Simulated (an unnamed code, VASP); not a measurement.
**YN2: VASP beside the unnamed code**

```
CELL_PARAMETERS angstrom
3.48385 0.00000 0.00000
-1.74193 3.01710 0.00000
0.00000 0.00000 5.62017
ATOMIC_POSITIONS crystal
Y 0.00000 0.00000 0.00000
N 0.33333 0.66667 0.25200
N 0.66667 0.33333 0.74800
```

Alike in both runs: task relaxation of cell and atoms; functional PBEsol; k mesh 10 × 10 × 6; occupations gaussian, width 0.05 eV; no spin polarisation.

```csv
,VASP,unnamed code
version,VASP 6.6.1,unnamed code
potentials or method,"VASP PAW PBE potentials, release 64 (Y_sv, N), cutoff 600 eV","scalar-relativistic, plane waves, PAW"
valence electrons in the cell,21,21
```

The unnamed code gave:

* gap on the k mesh at the Fermi level, each at its own relaxed structure (eV): none
* relaxed volume (Å³/atom): 10.95
* relaxed length of the cell vector where the two differ most in proportion (Å): 3.455

Task: Which values does VASP return?

Result: gap on the k mesh at the Fermi level, each at its own relaxed structure (eV): none; relaxed volume (Å³/atom): 10.94; relaxed length of the cell vector where the two differ most in proportion (Å): 3.454.

VASP's potentials were made for PBE, not for PBEsol. A gap of «none» marks a metal or a gap that the smearing closes.

Noted on VASP's run: the volume moved by over 15 %.
